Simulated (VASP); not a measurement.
# B (P6/mmm) in VASP: relaxation of cell and atoms with r2SCAN

Aim: the relaxation of cell and atoms of B with r2SCAN.

All numbers are computed with VASP 6.6.1; they aren't measurements. Logs are shortened: lines on timing, memory, paths and dates and some standing lists are left out, and cuts for length are marked.

## 1. The cell of the first run

Symmetry: P6/mmm, No. 191, hexagonal system. The conventional cell has a = 3.333 Å, b = 3.333 Å, c = 2.043 Å, α = 90.00°, β = 90.00°, γ = 120.00°. B (site symmetry 6/mmm) has 14 B at 2.04 to 2.18 Å within 2.7 Å. Within 2.6 Å of B (site symmetry -6m2) lie 11 B at 1.92 to 2.18 Å.

This isn't the form of B at room conditions, which is rhombohedral.

## 2. Relaxation of cell and atoms, r2SCAN

Contents of POSCAR:

```
B
1.0
    3.3333482670      0.0000000000      0.0000000000
   -1.6666741335      2.8867642789      0.0000000000
    0.0000000000      0.0000000000      2.0433424877
B
3
Direct
    0.0000000000      0.0000000000      0.0000000000
    0.3333333333      0.6666666667      0.5000000000
    0.6666666667      0.3333333333      0.5000000000
```

Contents of INCAR.step1:

```
SYSTEM = B
PREC     = Accurate       ! precision mode
ENCUT    = 600            ! plane-wave cutoff, eV
ISMEAR   = -1             ! smearing method
SIGMA    = 0.1            ! smearing width, eV
LREAL    = .False.        ! projectors in reciprocal space
LASPH    = .True.         ! aspherical terms in the spheres
NELM     = 60             ! most SCF steps
GGA      = PE             ! functional
ALGO     = Normal         ! electronic algorithm
EDIFF    = 1E-4           ! SCF threshold, eV
LWAVE    = .True.         ! write WAVECAR
LCHARG   = .False.        ! write CHGCAR
```

Contents of INCAR.step2:

```
SYSTEM = B
PREC     = Accurate       ! precision mode
ENCUT    = 600            ! plane-wave cutoff, eV
EDIFF    = 1E-6           ! SCF threshold, eV
ISMEAR   = -1             ! smearing method
SIGMA    = 0.1            ! smearing width, eV
LREAL    = .False.        ! projectors in reciprocal space
LASPH    = .True.         ! aspherical terms in the spheres
NELM     = 60             ! most SCF steps
ALGO     = Normal         ! electronic algorithm
ISIF     = 3              ! what is computed and relaxed
LWAVE    = .False.        ! write WAVECAR
LCHARG   = .False.        ! write CHGCAR
METAGGA  = R2SCAN         ! meta-GGA
LMIXTAU  = .True.       
IBRION   = 2              ! ionic algorithm
NSW      = 80             ! ionic steps
EDIFFG   = -0.01          ! ionic threshold
ISTART   = 1
```

Contents of KPOINTS:

```
regular mesh
0
Gamma
  11 11 15
  0 0 0
```

Potentials or basis: VASP PAW PBE potentials, release 64 (B).

On the command line:

```bash
> cat potpaw_PBE.64/B/POTCAR > POTCAR
> cp INCAR.step1 INCAR
> mpirun -np 1 vasp_std > vasp.out
> cp INCAR.step2 INCAR
> mpirun -np 1 vasp_std > vasp.out
```

OUTCAR:

```text
SYSTEM = B
   PREC = Accurate
   ENCUT = 600
   EDIFF = 1E-6
   ISMEAR = -1
   LREAL = .False.
   LASPH = .True.
   NELM = 60
   ISIF = 3
   METAGGA = R2SCAN
   IBRION = 2
   NSW = 80
   EDIFFG = -0.01
   ISTART = 1

 ion  position               nearest neighbor table
   1  0.000  0.000  0.000-
   2  0.333  0.667  0.500-   3 1.92   3 1.92   3 1.92
   3  0.667  0.333  0.500-   2 1.92   2 1.92   2 1.92

  LATTYP: Found a hexagonal cell.
 ALAT       =     3.3333482670
 C/A-ratio  =     0.6130000000

  Lattice vectors:

 A1 = (   3.3333482670,   0.0000000000,   0.0000000000)
 A2 = (  -1.6666741335,   2.8867642789,   0.0000000000)
 A3 = (   0.0000000000,   0.0000000000,   2.0433424877)

Analysis of symmetry for initial positions (statically):
=====================================================================
 Subroutine PRICEL returns:
 Original cell was already a primitive cell.

 Routine SETGRP: Setting up the symmetry group for a
 hexagonal supercell.

 Subroutine GETGRP returns: Found 24 space group operations
 (whereof 24 operations were pure point group operations)
 out of a pool of 24 trial point group operations.

The static configuration has the point symmetry D_6h.

Analysis of symmetry for dynamics (positions and initial velocities):
=====================================================================
 Subroutine PRICEL returns:
 Original cell was already a primitive cell.

 Routine SETGRP: Setting up the symmetry group for a
 hexagonal supercell.

 Subroutine GETGRP returns: Found 24 space group operations
 (whereof 24 operations were pure point group operations)
 out of a pool of 24 trial point group operations.

The dynamic configuration has the point symmetry D_6h.

 Subroutine INISYM returns: Found 24 space group operations
 (whereof 24 operations are pure point group operations),
 and found     1 'primitive' translations

----------------------------------------------------------------------------------------

                                     Primitive cell

  volume of cell :      19.6622

  direct lattice vectors                    reciprocal lattice vectors
     3.333348267  0.000000000  0.000000000     0.299998656  0.173204305  0.000000000
    -1.666674133  2.886764279  0.000000000     0.000000000  0.346408610  0.000000000
     0.000000000  0.000000000  2.043342488     0.000000000  0.000000000  0.489394219

  length of vectors
     3.333348267  3.333348267  2.043342488     0.346408610  0.346408610  0.489394219

  position of ions in fractional coordinates (direct lattice)
     0.000000000  0.000000000  0.000000000
     0.333333333  0.666666667  0.500000000
     0.666666667  0.333333333  0.500000000

  ion indices of the primitive-cell ions
   primitive index   ion index
                 1           1
                 2           2
                 3           3

----------------------------------------------------------------------------------------

 KPOINTS: regular mesh

Automatic generation of k-mesh.
 Grid dimensions read from file:
 generate k-points for:   11   11   15

 Generating k-lattice:

  Cartesian coordinates                     Fractional coordinates (reciprocal lattice)
     0.027272605  0.015745846  0.000000000     0.090909091  0.000000000  0.000000000
     0.000000000  0.031491692  0.000000000     0.000000000  0.090909091  0.000000000
     0.000000000  0.000000000  0.032626281     0.000000000  0.000000000  0.066666667

  Length of vectors
     0.031491692  0.031491692  0.032626281

  Shift w.r.t. Gamma in fractional coordinates (k-lattice)
     0.000000000  0.000000000  0.000000000

 Subroutine IBZKPT returns following result:
 ===========================================

 Found    128 irreducible k-points:

 Following reciprocal coordinates:
            Coordinates               Weight
  0.000000  0.000000  0.000000      1.000000
  0.090909  0.000000  0.000000      6.000000
  0.181818 -0.000000  0.000000      6.000000
  0.272727 -0.000000  0.000000      6.000000
  0.363636 -0.000000  0.000000      6.000000
  0.454545 -0.000000  0.000000      6.000000
[... 16 lines left out ...]
  0.090909  0.090909  0.066667     12.000000
  0.181818  0.090909  0.066667     24.000000
 [... further k-points ...]
   k-points           NKPTS =    128   k-points in BZ     NKDIM =    128   number of bands    NBANDS=      8
   number of dos      NEDOS =    301   number of ions     NIONS =      3
   total plane-waves  NPLWV =  12544
   dimension x,y,z NGX =    28 NGY =   28 NGZ =   16
   dimension x,y,z NGXF=    56 NGYF=   56 NGZF=   32
   ions per type =               3
   NGX,Y,Z   is equivalent  to a cutoff of  13.96, 13.96, 13.02 a.u.
   NGXF,Y,Z  is equivalent  to a cutoff of  27.93, 27.93, 26.04 a.u.
 SYSTEM =  B
   PREC   = accura    normal or accurate (medium, high low for compatibility)
   ISTART =      1    job   : 0-new  1-cont  2-samecut
   ICHARG =      0    charge: 1-file 2-atom 10-const
   ISPIN  =      1    spin polarized calculation?
   LNONCOLLINEAR =      F non collinear calculations
   LSORBIT =      F    spin-orbit coupling
   LASPH  =      T    aspherical Exc in radial PAW
   ENCUT  =  600.0 eV  44.10 Ry    6.64 a.u.   6.66  6.66  4.08*2*pi/ulx,y,z
   NELM   =     60;   NELMIN=  2; NELMDL=  0     # of ELM steps
   EDIFF  = 0.1E-05   stopping-criterion for ELM
   LREAL  =      F    real-space projection
   EDIFFG = -.1E-01   stopping-criterion for IOM
   NSW    =     80    number of steps for IOM
   IBRION =      2    ionic relax: 0-MD 1-quasi-New 2-CG
   NFREE  =      1    steps in history (QN), initial steepest desc. (CG)
   ISIF   =      3    stress and relaxation
   ISYM   =      2    0-nonsym 1-usesym 2-fastsym
   POTIM  = 0.5000    time-step for ionic-motion
   TEBEG  =    0.0;   TEEND  =   0.0 temperature during run
   PSTRESS=    0.0 pullay stress
   NELECT =       9.0000    total number of electrons
   NUPDOWN=      -1.0000    fix difference up-down
   EMIN   =  10.00;   EMAX   =-10.00  energy-range for DOS
   EFERMI =   0.00;   METHOD = LEGACY
   ISMEAR =    -1;   SIGMA  =   0.10  broadening in eV -4-tet -1-fermi 0-gaus
   EFERMI_NEDOS =   21; number of points for ismear=-14 and -15
   IALGO  =     38    algorithm
   IMIX   =      4    mixing-type and parameters
     AMIX     =   0.40;   BMIX     =  1.00
     AMIX_MAG =   1.60;   BMIX_MAG =  1.00
  volume/ion in A,a.u.               =       6.55        44.23
  Fermi-wavevector in a.u.,A,eV,Ry     =   1.261667  2.384204 21.657789  1.591803
  Thomas-Fermi vector in A             =   2.395114
   LORBIT       =      0    0 simple, 1 ext, 2 COOP (PROOUT), +10 PAW based schemes
   METAGGA = R2SCAN    functional components
   LHFCALC =     F    Hartree Fock is set to
   AEXX    =    0.0000 exact exchange contribution
   IVDW    =     0    specifies the selected vdW correction
   LEPSILON=     F    determine dielectric tensor
   LRPA    =     F    only Hartree local field effects (RPA)
 conjugate gradient relaxation of ions
 non-spin polarized calculation
  energy-cutoff  :      600.00
  volume of cell :       19.66
 maximum number of plane-waves:       686
 NGX is ok and might be reduce to    28
   NGX = 13   NGY = 13   NGZ =  9

--------------------------------------- Ionic step        1  -------------------------------------------

 number of electron       9.0000000 magnetization

 Free energy of the ion-electron system (eV)
  ---------------------------------------------------
  ext. energy  EPLUGINS =         0.00000000
  ---------------------------------------------------
  free energy    TOTEN  =       -16.76067678 eV

  energy without entropy =      -16.74051586  energy(sigma->0) =      -16.75059632

------------------------ aborting loop because EDIFF is reached ----------------------------------------

  FORCE on cell =-STRESS in cart. coord.  units (eV):
  Direction    XX          YY          ZZ          XY          YZ          ZX
  --------------------------------------------------------------------------------------
  -------------------------------------------------------------------------------------
  Total       -2.2425410     -2.2425410     -1.5280560      0.0000000      0.0000000      0.0000000
  in kB     -182.7333388   -182.7333388   -124.5135676      0.0000000      0.0000000      0.0000000
  external PRESSURE =    -163.3267484 kB  Pullay stress =       0.0000000 kB
[... 92 lines left out ...]
  FREE ENERGIE OF THE ION-ELECTRON SYSTEM (eV)
  ---------------------------------------------------
  free  energy   TOTEN  =       -16.8463756890 eV

  energy  without entropy=      -16.8294422996  energy(sigma->0) =      -16.83790899

 E-fermi :  10.0738     XC(G=0): -13.8165

 val. band max:       10.0688778526   @ k =   0.0000   0.0000   0.2000
 cond. band min:      10.0943746978   @ k =   0.0909   0.0000   0.0000
 fundamental gap:      0.0254968452
 Fermi energy:        10.0737913473

 k-point     1 :       0.0000    0.0000    0.0000
  band No.  band energies     occupation
      1      -9.8009      2.00000
      2       6.5737      2.00000
      3       7.5994      2.00000
      4       7.5995      2.00000
      5       9.1926      1.99970
      6       9.1926      1.99970
      7      15.2870      0.00000
      8      18.8593      0.00000
[... 243 lines left out ...]
 k-point    24 :       0.1818    0.0909    0.0667
  band No.  band energies     occupation
      1      -8.5268      2.00000
      2       2.1737      2.00000
      3       3.4250      2.00000
      4       7.2993      2.00000
      5      11.6993      0.00000
      6      13.9876      0.00000
      7      16.5703      0.00000
      8      18.6452      0.00000

 [... further k-points ...]

[... ionic steps 4 to 32 ...]

--------------------------------------- Ionic step       33  -------------------------------------------

 number of electron       9.0000001 magnetization

------------------------ aborting loop because EDIFF is reached ----------------------------------------
[... 69 lines left out ...]
--------------------------------------- Ionic step       35  -------------------------------------------

 number of electron       9.0000001 magnetization

 Free energy of the ion-electron system (eV)
  ---------------------------------------------------
  ext. energy  EPLUGINS =         0.00000000
  ---------------------------------------------------
  free energy    TOTEN  =       -18.69404342 eV

  energy without entropy =      -18.68214493  energy(sigma->0) =      -18.68809417

 E-fermi :   8.2766     XC(G=0): -13.1994

 val. band max:        8.2382964248   @ k =   0.2727   0.2727   0.0667
 cond. band min:       8.2912772706   @ k =   0.1818   0.0909   0.4667
 fundamental gap:      0.0529808458
 Fermi energy:         8.2765709805

 k-point     1 :       0.0000    0.0000    0.0000
  band No.  band energies     occupation
      1      -9.8027      2.00000
      2       3.6393      2.00000
      3       7.1140      1.99998
      4       7.1140      1.99998
      5       9.1994      0.00020
      6       9.1994      0.00020
      7      10.4171      0.00000
      8      18.7201      0.00000
[... 243 lines left out ...]
 k-point    24 :       0.1818    0.0909    0.0667
  band No.  band energies     occupation
      1      -8.5427      2.00000
      2       2.0817      2.00000
      3       3.3129      2.00000
      4       4.4782      2.00000
      5      10.7816      0.00000
      6      12.0474      0.00000
      7      13.1563      0.00000
      8      16.2668      0.00000

 [... further k-points ...]

------------------------ aborting loop because EDIFF is reached ----------------------------------------

  FORCE on cell =-STRESS in cart. coord.  units (eV):
  Direction    XX          YY          ZZ          XY          YZ          ZX
  --------------------------------------------------------------------------------------
  -------------------------------------------------------------------------------------
  Total       -0.0277313     -0.0277313      0.0026857      0.0000000     -0.0000000      0.0000000
  in kB       -2.2112434     -2.2112434      0.2141529      0.0000000     -0.0000000      0.0000000
  external PRESSURE =      -1.4027779 kB  Pullay stress =       0.0000000 kB
[... 18 lines left out ...]
  FREE ENERGIE OF THE ION-ELECTRON SYSTEM (eV)
  ---------------------------------------------------
  free  energy   TOTEN  =       -18.6940434152 eV

  energy  without entropy=      -18.6821449288  energy(sigma->0) =      -18.68809417

 reached required accuracy - stopping structural energy minimisation
```

Run time: 35 min. Hardware: 1 thread of Intel Xeon 8259CL, shared host; peak memory 0.15 GiB.

Results:

```
Free energy                           : -18.6940 eV
Relaxed volume                        : 6.70 Å³/atom
Relaxed cell                          : a = 2.861 Å, b = 2.861 Å, c = 2.835 Å, α = 90.00°, β = 90.00°, γ = 120.00°
Space group after relaxing (to 0.1 Å) : P6/mmm (No. 191)
Pressure after relaxing               : -0.1 GPa
Band gap on the k mesh                : zero (an odd number of electrons rules out a gap without spin polarisation)
```

Final structure:
```
B
1.0
     2.86064    0.00000    0.00000
    -1.43032    2.47738    0.00000
     0.00000    0.00000    2.83524
B
3
Cartesian
  -1.4303 2.4774 0.0000
  0.0000 1.6516 1.4176
  1.4303 0.8258 1.4176
```

Levels at points of the mesh, in eV from the Fermi level:
| k point | band 1 | band 2 | band 3 | band 4 | band 5 | band 6 | band 7 | band 8 |
| --- | --- | --- | --- | --- | --- | --- | --- | --- |
| (0.00, 0.00, 0.00) | -18.08 | -4.64 | -1.16 | -1.16 | 0.92 | 0.92 | 2.14 | 10.44 |

Caveat: a cell axis changed by over 15 % at a fixed basis, so the end point is rough; the PAW data sets were made with another functional, which shifts forces and pressure a little.
